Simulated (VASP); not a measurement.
Here is a VASP 6.6.1 calculation.

Contents of INCAR:

```
PREC = Accurate ; ENCUT = 520
EDIFF = 1E-6 ; ISMEAR = 0
SIGMA = 0.1 ; LREAL = False
LASPH = True ; NELM = 200
ALGO = Normal ; ISIF = 2
LWAVE = False ; LCHARG = False
ISPIN = 2 ; MAGMOM = 0 0 0 0 0 0 0 0 0 2
LORBIT = 11 ; LDIPOL = True
IDIPOL = 3 ; DIPOL = 0.5 0.5 0.408
GGA = PE ; NBANDS = 32
GGA_COMPAT = False ; NELMDL = -8
```

KPOINTS

```
regular mesh
0
Gamma
  9 9 1
```

POSCAR

```
Al9O
1.0
    2.8535431553      0.0000000000      0.0000000000
   -1.4267715776      2.4712408633      0.0000000000
    0.0000000000      0.0000000000     35.7605581613
Al O
9 1
Direct
    0.3333333333      0.6666666667      0.1118550774
    0.0000000000      0.0000000000      0.1774403133
    0.6666666667      0.3333333333      0.2430255492
    0.0000000000      0.0000000000      0.3086107852
    0.3333333333      0.6666666667      0.3736276285
    0.0000000000      0.0000000000      0.4386134276
    0.6666666667      0.3333333333      0.5047341701
    0.0000000000      0.0000000000      0.5701287275
    0.3333333333      0.6666666667      0.6364709985
    0.6666666667      0.3333333333      0.7184048427
```

Potentials or basis: VASP PAW PBE potentials, release 64 (Al, O).

Run with:

```bash
$ cat potpaw_PBE.64/Al/POTCAR potpaw_PBE.64/O/POTCAR > POTCAR
$ mpirun -np 1 vasp_std > vasp.out
```

Question: Predict the largest force.

Answer: 0.765 eV/Å.

Question: Estimate the net moment.

Answer: 1.81 μB per cell.

Question: Estimate the site moments.

Answer: Al +0.00, -0.00 (each value once); O +1.48 μB.

Forces in eV/Å, atoms in the order of the input:
```
Al   0.000  0.000 -0.122
Al   0.000  0.000  0.042
Al   0.000  0.000  0.017
Al   0.000  0.000 -0.052
Al   0.000  0.000  0.007
Al   0.000  0.000  0.142
Al   0.000  0.000 -0.126
Al   0.000  0.000  0.012
Al   0.000  0.000  0.765
O    0.000  0.000 -0.685
```

The PBE single point behind this (10 atoms in its input) took 11 min of wall time on one MPI rank of virtual AMD Turin. The host was shared with other jobs, which can slow a run.
